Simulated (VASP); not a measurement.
# CdS in VASP: a series of runs

CdS is run at these levels: PBEsol; tasks: single point.

Program: VASP 6.6.1. These are calculated values, not measurements. Logs are shortened: lines on timing, memory, paths and dates and some standing lists are left out, and cuts for length are marked.

## (1) The cell of the first run

The structure is cubic, space group Fm-3m (No. 225). The conventional cell has a = 5.422 Å, b = 5.422 Å, c = 5.422 Å, α = 90.00°, β = 90.00°, γ = 90.00°. Within 3.6 Å of Cd (site symmetry m-3m) lie 6 S at 2.71 Å. Within 3.6 Å of S (site symmetry m-3m) lie 6 Cd at 2.71 Å.

## (2) Single point, PBEsol (strained)

The input, INCAR:

```
PREC = Accurate ; ENCUT = 520
EDIFF = 1E-7 ; ISMEAR = 0
SIGMA = 0.05 ; LREAL = F
LASPH = T ; NELM = 60
ALGO = Normal ; ISIF = 2
LWAVE = F ; LCHARG = T
GGA = PS ; LELF = T
LVHAR = T ; NBANDS = 16
```

The input, KPOINTS:

```
Automatic mesh
0
Gamma
  12 12 12
```

The input, POSCAR:

```
CdS
1.0
    0.0000000000      2.7112019641      2.7112019641
    2.7112019641      0.0000000000      2.7112019641
    2.7112019641      2.7112019641      0.0000000000
Cd S
1 1
Direct
    0.0000000000      0.0000000000      0.0000000000
    0.5000000000      0.5000000000      0.5000000000
```

Potentials or basis: VASP PAW PBE potentials, release 64 (Cd, S).

Run with:

```console
$ cat potpaw_PBE.64/Cd/POTCAR potpaw_PBE.64/S/POTCAR > POTCAR
$ mpirun -np 1 vasp_std > vasp.out
```

OUTCAR:

```text
PREC = Accurate
   ENCUT = 520
   EDIFF = 1E-7
   ISMEAR = 0
   LREAL = F
   LASPH = T
   NELM = 60
   ISIF = 2
   GGA = PS

 ion  position               nearest neighbor table
   1  0.000  0.000  0.000-   2 2.71   2 2.71   2 2.71   2 2.71   2 2.71   2 2.71
   2  0.500  0.500  0.500-   1 2.71   1 2.71   1 2.71   1 2.71   1 2.71   1 2.71

  LATTYP: Found a face centered cubic cell.
 ALAT       =     5.4224039282

  Lattice vectors:

 A1 = (   0.0000000000,   2.7112019641,   2.7112019641)
 A2 = (   2.7112019641,   0.0000000000,   2.7112019641)
 A3 = (   2.7112019641,   2.7112019641,   0.0000000000)

Analysis of symmetry for initial positions (statically):
=====================================================================
 Subroutine PRICEL returns:
 Original cell was already a primitive cell.

 Routine SETGRP: Setting up the symmetry group for a
 face centered cubic supercell.

 Subroutine GETGRP returns: Found 48 space group operations
 (whereof 48 operations were pure point group operations)
 out of a pool of 48 trial point group operations.

The static configuration has the point symmetry O_h .

Analysis of symmetry for dynamics (positions and initial velocities):
=====================================================================
 Subroutine PRICEL returns:
 Original cell was already a primitive cell.

 Routine SETGRP: Setting up the symmetry group for a
 face centered cubic supercell.

 Subroutine GETGRP returns: Found 48 space group operations
 (whereof 48 operations were pure point group operations)
 out of a pool of 48 trial point group operations.

The dynamic configuration has the point symmetry O_h .

 Subroutine INISYM returns: Found 48 space group operations
 (whereof 48 operations are pure point group operations),
 and found     1 'primitive' translations

----------------------------------------------------------------------------------------

                                     Primitive cell

  volume of cell :      39.8580

  direct lattice vectors                    reciprocal lattice vectors
     0.000000000  2.711201964  2.711201964    -0.184420049  0.184420049  0.184420049
     2.711201964  0.000000000  2.711201964     0.184420049 -0.184420049  0.184420049
     2.711201964  2.711201964  0.000000000     0.184420049  0.184420049 -0.184420049

  length of vectors
     3.834218588  3.834218588  3.834218588     0.319424895  0.319424895  0.319424895

  position of ions in fractional coordinates (direct lattice)
     0.000000000  0.000000000  0.000000000
     0.500000000  0.500000000  0.500000000

  ion indices of the primitive-cell ions
   primitive index   ion index
                 1           1
                 2           2

----------------------------------------------------------------------------------------

 KPOINTS: Automatic mesh

Automatic generation of k-mesh.
 Grid dimensions read from file:
 generate k-points for:   12   12   12

 Generating k-lattice:

  Cartesian coordinates                     Fractional coordinates (reciprocal lattice)
    -0.015368337  0.015368337  0.015368337     0.083333333  0.000000000  0.000000000
     0.015368337 -0.015368337  0.015368337     0.000000000  0.083333333  0.000000000
     0.015368337  0.015368337 -0.015368337     0.000000000  0.000000000  0.083333333

  Length of vectors
     0.026618741  0.026618741  0.026618741

  Shift w.r.t. Gamma in fractional coordinates (k-lattice)
     0.000000000  0.000000000  0.000000000

 Subroutine IBZKPT returns following result:
 ===========================================

 Found     72 irreducible k-points:

 Following reciprocal coordinates:
            Coordinates               Weight
  0.000000  0.000000  0.000000      1.000000
  0.083333  0.000000  0.000000      8.000000
  0.166667  0.000000  0.000000      8.000000
  0.250000  0.000000  0.000000      8.000000
  0.333333  0.000000  0.000000      8.000000
  0.416667  0.000000  0.000000      8.000000
[... 16 lines left out ...]
  0.500000  0.166667  0.000000     24.000000
 -0.416667  0.166667  0.000000     24.000000
 [... further k-points ...]
   k-points           NKPTS =     72   k-points in BZ     NKDIM =     72   number of bands    NBANDS=     16
   number of dos      NEDOS =    301   number of ions     NIONS =      2
   total plane-waves  NPLWV =  27000
   dimension x,y,z NGX =    30 NGY =   30 NGZ =   30
   dimension x,y,z NGXF=    60 NGYF=   60 NGZF=   60
   ions per type =               1   1
   NGX,Y,Z   is equivalent  to a cutoff of  13.01, 13.01, 13.01 a.u.
   NGXF,Y,Z  is equivalent  to a cutoff of  26.02, 26.02, 26.02 a.u.
 SYSTEM =  unknown system
   PREC   = accura    normal or accurate (medium, high low for compatibility)
   ISTART =      0    job   : 0-new  1-cont  2-samecut
   ICHARG =      2    charge: 1-file 2-atom 10-const
   ISPIN  =      1    spin polarized calculation?
   LNONCOLLINEAR =      F non collinear calculations
   LSORBIT =      F    spin-orbit coupling
   LASPH  =      T    aspherical Exc in radial PAW
   ENCUT  =  520.0 eV  38.22 Ry    6.18 a.u.   7.13  7.13  7.13*2*pi/ulx,y,z
   NELM   =     60;   NELMIN=  2; NELMDL= -5     # of ELM steps
   EDIFF  = 0.1E-06   stopping-criterion for ELM
   LREAL  =      F    real-space projection
   EDIFFG = 0.1E-05   stopping-criterion for IOM
   NSW    =      0    number of steps for IOM
   IBRION =     -1    ionic relax: 0-MD 1-quasi-New 2-CG
   NFREE  =      0    steps in history (QN), initial steepest desc. (CG)
   ISIF   =      2    stress and relaxation
   ISYM   =      2    0-nonsym 1-usesym 2-fastsym
   POTIM  = 0.5000    time-step for ionic-motion
   TEBEG  =    0.0;   TEEND  =   0.0 temperature during run
   PSTRESS=    0.0 pullay stress
   NELECT =      18.0000    total number of electrons
   NUPDOWN=      -1.0000    fix difference up-down
   EMIN   =  10.00;   EMAX   =-10.00  energy-range for DOS
   EFERMI =   0.00;   METHOD = LEGACY
   ISMEAR =     0;   SIGMA  =   0.05  broadening in eV -4-tet -1-fermi 0-gaus
   EFERMI_NEDOS =   21; number of points for ismear=-14 and -15
   IALGO  =     38    algorithm
   IMIX   =      4    mixing-type and parameters
     AMIX     =   0.40;   BMIX     =  1.00
     AMIX_MAG =   1.60;   BMIX_MAG =  1.00
  volume/ion in A,a.u.               =      19.93       134.49
  Fermi-wavevector in a.u.,A,eV,Ry     =   1.256012  2.373519 21.464091  1.577566
  Thomas-Fermi vector in A             =   2.389741
   LORBIT       =      0    0 simple, 1 ext, 2 COOP (PROOUT), +10 PAW based schemes
   GGA     = PS    functional components
   LHFCALC =     F    Hartree Fock is set to
   AEXX    =    0.0000 exact exchange contribution
   IVDW    =     0    specifies the selected vdW correction
   LEPSILON=     F    determine dielectric tensor
   LRPA    =     F    only Hartree local field effects (RPA)
 non-spin polarized calculation
 Gauss-broadening in eV      SIGMA  =   0.05
  energy-cutoff  :      520.00
  volume of cell :       39.86
 maximum number of plane-waves:      1090
 NGX is ok and might be reduce to    30

 number of electron      17.9999999 magnetization

 Free energy of the ion-electron system (eV)
  ---------------------------------------------------
  ext. energy  EPLUGINS =         0.00000000
  ---------------------------------------------------
  free energy    TOTEN  =        -6.64710250 eV

  energy without entropy =       -6.64703235  energy(sigma->0) =       -6.64706742

 E-fermi :   3.1637     XC(G=0): -10.7362

 val. band max:        3.0789803155   @ k =   0.5000   0.0000   0.0000
 cond. band min:       3.2036570118   @ k =   0.5000   0.5000   0.0000
 fundamental gap:      0.1246766963
 Fermi energy:         3.1636549096

 k-point     1 :       0.0000    0.0000    0.0000
  band No.  band energies     occupation
      1      -9.9373      2.00000
      2      -4.5834      2.00000
      3      -4.5834      2.00000
      4      -4.5807      2.00000
      5      -4.5807      2.00000
      6      -4.5807      2.00000
[... 8 lines left out ...]
     15      14.5593      0.00000
     16      14.5593      0.00000

 k-point     2 :       0.0833    0.0000    0.0000
  band No.  band energies     occupation
      1      -9.8730      2.00000
      2      -4.6073      2.00000
      3      -4.6073      2.00000
      4      -4.5885      2.00000
      5      -4.5663      2.00000
      6      -4.5663      2.00000
[... 8 lines left out ...]
     15      13.6175      0.00000
     16      14.2745      0.00000

 k-point     3 :       0.1667    0.0000    0.0000
  band No.  band energies     occupation
      1      -9.6880      2.00000
      2      -4.6723      2.00000
      3      -4.6723      2.00000
      4      -4.6143      2.00000
      5      -4.5253      2.00000
      6      -4.5253      2.00000
[... 8 lines left out ...]
     15      13.3710      0.00000
     16      14.0076      0.00000

 k-point     4 :       0.2500    0.0000    0.0000
  band No.  band energies     occupation
      1      -9.4090      2.00000
      2      -4.7583      2.00000
      3      -4.7583      2.00000
      4      -4.6664      2.00000
      5      -4.4687      2.00000
      6      -4.4687      2.00000
[... 8 lines left out ...]
     15      13.8937      0.00000
     16      13.8937      0.00000
[... 324 lines left out ...]
 k-point    22 :       0.4167    0.1667    0.0000
  band No.  band energies     occupation
      1      -8.9580      2.00000
      2      -4.7906      2.00000
      3      -4.7443      2.00000
      4      -4.7065      2.00000
      5      -4.3886      2.00000
      6      -4.3539      2.00000
[... 8 lines left out ...]
     15      16.4256      0.00000
     16      16.5652      0.00000

 k-point    23 :       0.5000    0.1667    0.0000
  band No.  band energies     occupation
      1      -8.7809      2.00000
      2      -4.8162      2.00000
      3      -4.7786      2.00000
      4      -4.7308      2.00000
      5      -4.3401      2.00000
      6      -4.3380      2.00000
[... 8 lines left out ...]
     15      16.3744      0.00000
     16      17.2413      0.00000

 k-point    24 :      -0.4167    0.1667    0.0000
  band No.  band energies     occupation
      1      -8.7420      2.00000
      2      -4.8620      2.00000
      3      -4.8252      2.00000
      4      -4.6926      2.00000
      5      -4.3578      2.00000
      6      -4.3083      2.00000
[... 8 lines left out ...]
     15      15.4355      0.00000
     16      16.7167      0.00000

 [... further k-points ...]

------------------------ aborting loop because EDIFF is reached ----------------------------------------

  FORCE on cell =-STRESS in cart. coord.  units (eV):
  Direction    XX          YY          ZZ          XY          YZ          ZX
  --------------------------------------------------------------------------------------
  -------------------------------------------------------------------------------------
  Total       -0.1522854     -0.1522854     -0.1522854      0.0000000      0.0000000      0.0000000
  in kB       -6.1214369     -6.1214369     -6.1214369      0.0000000      0.0000000      0.0000000
  external PRESSURE =      -6.1214369 kB  Pullay stress =       0.0000000 kB

 VOLUME and BASIS-vectors are now :
 -----------------------------------------------------------------------------
  energy-cutoff  :      520.00
  volume of cell :       39.86
      direct lattice vectors                 reciprocal lattice vectors
     0.000000000  2.711201964  2.711201964    -0.184420049  0.184420049  0.184420049
     2.711201964  0.000000000  2.711201964     0.184420049 -0.184420049  0.184420049
     2.711201964  2.711201964  0.000000000     0.184420049  0.184420049 -0.184420049

 POSITION                                       TOTAL-FORCE (eV/Angst)
 -----------------------------------------------------------------------------------
      0.00000      0.00000      0.00000         0.000000      0.000000      0.000000
      2.71120      2.71120      2.71120         0.000000     -0.000000     -0.000000
 -----------------------------------------------------------------------------------
    total drift:                               -0.000000      0.000000      0.000000

  FREE ENERGIE OF THE ION-ELECTRON SYSTEM (eV)
  ---------------------------------------------------
  free  energy   TOTEN  =        -6.6471024968 eV

  energy  without entropy=       -6.6470323505  energy(sigma->0) =       -6.64706742
```

It took 22 s on 1 thread of Intel Xeon 6975P-C (Granite Rapids), shared host; peak memory 0.19 GiB.

What came out:

* Free energy: -6.6471 eV
* Pressure: -0.6 GPa
* Band gap on the k mesh: 0.12 eV (least direct gap 1.72 eV)

Caveat: the cell differs from its parent crystal (strained); semilocal functionals underestimate gaps, and a narrow one can read as zero; the PAW data sets were made with another functional, which shifts forces and pressure a little. A k mesh can miss the band edges.

## (3) Single point, PBEsol (strained)

The input, INCAR:

```
PREC = Accurate
ENCUT = 520
EDIFF = 1E-7
ISMEAR = 0
SIGMA = 0.05
LREAL = F
LASPH = T
NELM = 100
ALGO = Normal
ISIF = 2
LWAVE = F
LCHARG = T
GGA = PS
LELF = T
LVHAR = T
NBANDS = 16
```

KPOINTS is that of step 2.

The input, POSCAR:

```
CdS
1.0
    0.0000000000      2.7839702030      2.7839702030
    2.7839702030      0.0000000000      2.7839702030
    2.7839702030      2.7839702030      0.0000000000
Cd S
1 1
Direct
    0.0000000000      0.0000000000      0.0000000000
    0.5000000000      0.5000000000      0.5000000000
```

Potentials or basis: VASP PAW PBE potentials, release 64 (Cd, S).

Run with:

```console
$ cat potpaw_PBE.64/Cd/POTCAR potpaw_PBE.64/S/POTCAR > POTCAR
$ mpirun -np 1 vasp_std > vasp.out
```

Wall time 20 s (1 thread of Intel Xeon 6975P-C (Granite Rapids), shared host); peak memory 0.2 GiB.

The run converged. Its results:

| Property | Result |
| --- | --- |
| Free energy | -6.5760 eV |
| Pressure | -5.9 GPa |
| Band gap on the k mesh | 0.12 eV (least direct gap 1.21 eV) |

Levels at points of the mesh, in eV from the valence-band top:
```csv
k point,band 6,band 7,band 8,band 9,band 10,band 11,band 12,band 13
"(0.00, 0.00, 0.00)",-7.50,-0.65,-0.65,-0.65,0.56,9.12,9.12,9.12
"(0.50, 0.00, 0.00)",-7.32,-4.67,-0.01,-0.01,3.38,5.82,5.82,6.31
"(0.50, 0.50, 0.00)",-6.67,-3.98,-1.97,-1.97,0.12,5.97,9.38,10.75
```

Caveat: the cell differs from its parent crystal (strained); the cell stands under tension; semilocal functionals underestimate gaps, and a narrow one can read as zero; the PAW data sets were made with another functional, which shifts forces and pressure a little. A k mesh can miss the band edges.

## (4) Single point, PBEsol (one atom moved)

The input, INCAR:

```
ALGO = Normal
EDIFF = 1E-6
ENCUT = 520
GGA = PS
ISIF = 2
ISMEAR = 0
LASPH = T
LCHARG = F
LREAL = F
LWAVE = F
NBANDS = 16
NELM = 80
PREC = Accurate
SIGMA = 0.05
```

The input, KPOINTS:

```
k-points
0
Gamma
  12 12 12
```

The input, POSCAR:

```
CdS
1.0
    0.0000000000      2.7532440000      2.7532440000
    2.7532440000      0.0000000000      2.7532440000
    2.7532440000      2.7532440000      0.0000000000
Cd S
1 1
Direct
    0.0000000000      0.0000000000      0.0000000000
    0.5163443560      0.4836556440      0.5163443560
```

Run with:

```console
$ cat potpaw_PBE.64/Cd/POTCAR potpaw_PBE.64/S/POTCAR > POTCAR
$ mpirun -np 1 vasp_std > vasp.out
```

Run time: 42 s. Hardware: 1 thread of Intel Xeon 6975P-C (Granite Rapids), shared host; peak memory 0.25 GiB.

Results (log left out):

```
Free energy            : -6.6152 eV
Pressure               : -3.8 GPa
Largest force          : 0.105 eV/Å
Band gap on the k mesh : 0.14 eV (least direct gap 1.41 eV)
```

Forces on the atoms (eV/Å):
```
Cd   0.000  0.105  0.000
S    0.000 -0.105  0.000
```

Stress tensor (GPa, compression positive):
```
-3.99  0.00  0.00
 0.00 -3.27  0.00
 0.00  0.00 -3.99
```

Levels at points of the mesh, in eV from the valence-band top:
| k point | band 7 | band 8 | band 9 | band 10 | band 11 | band 12 |
| --- | --- | --- | --- | --- | --- | --- |
| (0.00, 0.00, 0.00) | -0.70 | -0.70 | -0.70 | 0.71 | 9.10 | 9.10 |
| (0.50, 0.00, 0.00) | -4.82 | -0.02 | -0.01 | 3.38 | 5.81 | 5.83 |
| (0.50, 0.50, 0.00) | -4.19 | -2.10 | -2.08 | 0.14 | 5.90 | 9.60 |
| (0.50, 0.00, 0.50) | -4.20 | -2.10 | -2.10 | 0.15 | 5.93 | 9.62 |

Caveat: the cell differs from its parent crystal (one atom moved); the cell stands under tension; semilocal functionals underestimate gaps, and a narrow one can read as zero; the PAW data sets were made with another functional, which shifts forces and pressure a little.

## (5) The runs side by side

| cell | gap on the mesh (eV) | pressure (GPa) |
| --- | --- | --- |
| a = 3.834 Å, angles 60.0°, 2 atoms, strained | 0.12 | -0.6 |
| a = 3.937 Å, angles 60.0°, 2 atoms, strained | 0.12 | -5.9 |
| a = 3.894 Å, angles 60.0°, 2 atoms, one atom moved | 0.14 | -3.8 |

Alike in all rows: task single point; level PBEsol; potentials or basis VASP PAW PBE potentials, release 64 (Cd, S); no spin polarisation; k mesh 12 × 12 × 12; cutoff (eV) 520; smearing gaussian 0.05 eV.

Caveats: semilocal functionals underestimate gaps, and a narrow one can read as zero; the PAW data sets were made with another functional, which shifts forces and pressure a little; the cell stands under tension (at least some runs).

Absolute energies hang on the potentials; compare differences alone.
